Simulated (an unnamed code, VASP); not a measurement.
One calculation of NbAs, two programs

Contents of POSCAR:

```
NbAs
1.0
   -1.7485611571      1.7485611571      5.9168509183
    1.7485611571     -1.7485611571      5.9168509183
    1.7485611571      1.7485611571     -5.9168509183
Nb As
2 2
Direct
    0.5000000000      0.0000000000      0.5000000000
    0.7500000000      0.7500000000      0.0000000000
    0.9160000000      0.4160000000      0.5000000000
    0.1660000000      0.1660000000      0.0000000000
```

File INCAR.step1:

```
SYSTEM = NbAs
ALGO = Normal
EDIFF = 1E-4
ENCUT = 520
GGA = PE
ISMEAR = -1
LASPH = .TRUE.
LCHARG = .FALSE.
LREAL = .FALSE.
LWAVE = .TRUE.
NBANDS = 26
NELM = 60
PREC = Accurate
SIGMA = 0.05
```

INCAR.step2

```
SYSTEM = NbAs
ALGO = Normal
EDIFF = 1E-7
ENCUT = 520
ISIF = 2
ISMEAR = -1
ISTART = 1
LASPH = .TRUE.
LCHARG = .FALSE.
LMIXTAU = .TRUE.
LREAL = .FALSE.
LWAVE = .FALSE.
METAGGA = R2SCAN
NBANDS = 26
NELM = 60
PREC = Accurate
SIGMA = 0.05
```

KPOINTS

```
k-points
0
G
  11 11 11
  0 0 0
```

input.yaml

```yaml
crystal:
  lattice:
    - [-1.7485611571, 1.7485611571, 5.9168509183]
    - [1.7485611571, -1.7485611571, 5.9168509183]
    - [1.7485611571, 1.7485611571, -5.9168509183]
  atoms:
    - { symbol: Nb, position: [0.5, 0.0, 0.5] }
    - { symbol: Nb, position: [0.75, 0.75, 0.0] }
    - { symbol: As, position: [0.916, 0.416, 0.5] }
    - { symbol: As, position: [0.166, 0.166, 0.0] }
hamiltonian:
  xc: r2scan
  pseudopotentials: { kind: paw }
kpoints:
  mp_grid: { grid: [11, 11, 11] }
scf:
  occupations: { method: fermi_dirac, width: 0.05 }
output:
  forces: true
  stress: true
  eigenvalues: true
  write_density: true
  write_potential: true
  elf: true
  volumetric_format: npy
```

Alike in both runs: task single point; functional r2SCAN; k mesh 11 × 11 × 11; occupations fermi-dirac, width 0.05 eV; no spin polarisation.

```csv
,VASP,unnamed code
version,VASP 6.6.1,unnamed code
potentials or method,"VASP PAW PBE potentials, release 64 (Nb_sv, As)",unnamed-code PAW
plane-wave cutoff (eV),520,500
valence electrons in the cell,36,56
```

The unnamed code gave:

```
gap on the k mesh at the Fermi level (eV)                     : none
pressure (GPa)                                                : -4.6
traceless stress, the component that is largest in VASP (GPa) : 1.51
rms of the force components (eV/Å)                            : 0.134
```

Q: What did VASP give for the same quantities?

A: gap on the k mesh at the Fermi level (eV): none; pressure (GPa): -4.7; traceless stress, the component that is largest in VASP (GPa): 1.50; rms of the force components (eV/Å): 0.134.

VASP's potentials were made for PBE, not for r2SCAN. Atom by atom the forces differ by 0.000 eV/Å (rms over components). A gap of «none» marks a metal or a gap that the smearing closes. With one functional, cell and mesh, what is left measures potentials, basis and numerics. VASP's potentials hold 36 valence electrons a cell and the unnamed code's 56, so a difference there can come from the potentials and not from the codes.

Time and hardware:

|  | VASP | unnamed code |
| --- | --- | --- |
| wall time | not given | 86 s |
| run on | 1 core | 2 threads |
| processor | virtual AMD Turin | Intel Xeon at 2.5 GHz (Skylake/Cascade Lake) |
| launch command | `mpirun -np 1 vasp_std > vasp.out` | `dft run input.yaml --threads 2 --pin off --max-ram 5632MiB --backend cpu --events-out ev --progress --plain --runs-dir out` |

Each run was timed once on a host shared with other jobs, which can slow it. A run may also have computed things that aren't shown. The unnamed code was a development build.
